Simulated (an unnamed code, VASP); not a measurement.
B3PPd: VASP beside the unnamed code

```
B P Pd
1.0
     3.64059    0.00000    0.00000
     0.00000    3.64059    0.00000
     0.00000    0.00000    3.64059
B P Pd
3 1 1
Direct
  0.00000 0.50000 0.50000
  0.50000 0.00000 0.50000
  0.50000 0.50000 0.00000
  0.00000 0.00000 0.00000
  0.50000 0.50000 0.50000
```

Alike in both runs: task relaxation of cell and atoms; functional PBE; k mesh 6 × 6 × 6; occupations gaussian, width 0.1 eV; no spin polarisation.

```csv
,VASP,unnamed code
version,VASP 6.6.1,unnamed code
potentials or method,"VASP PAW PBE potentials, release 64 (B, P, Pd), cutoff 600 eV","scalar-relativistic, plane waves, PAW"
valence electrons in the cell,24,32
```

The unnamed code gave:

```
gap on the k mesh at the Fermi level, each at its own relaxed structure (eV) : none
relaxed volume (Å³/atom)                                                     : 13.74
relaxed cell length with the largest relative difference (Å)                 : 4.096
```

Q: Which values does VASP return?

A: gap on the k mesh at the Fermi level, each at its own relaxed structure (eV): none; relaxed volume (Å³/atom): 13.78; relaxed cell length with the largest relative difference (Å): 4.100.

A gap of «none» marks a metal or a gap that the smearing closes. VASP's potentials hold 24 valence electrons a cell and the unnamed code's 32, so a difference there can come from the potentials and not from the codes.

Noted on VASP's run: the volume moved by over 15 %.

Cost of the runs:

|  | VASP | unnamed code |
| --- | --- | --- |
| wall time | not given | 13 s |
| run on | 1 core | 1 thread |
| processor | AMD EPYC 7R43 (Zen 3) | Arm Neoverse V2 |
| launch command | `mpirun -np 1 vasp_std > vasp.out` | `dft run input.yaml --threads 1 --pin off --max-ram 2560MiB --backend cpu --events-out ev --progress --plain --runs-dir out` |

Each time is that of a single run on a host shared with other jobs, which can slow it. The unnamed code's time covers its whole relaxation, of 8 steps. The unnamed code was a development build.
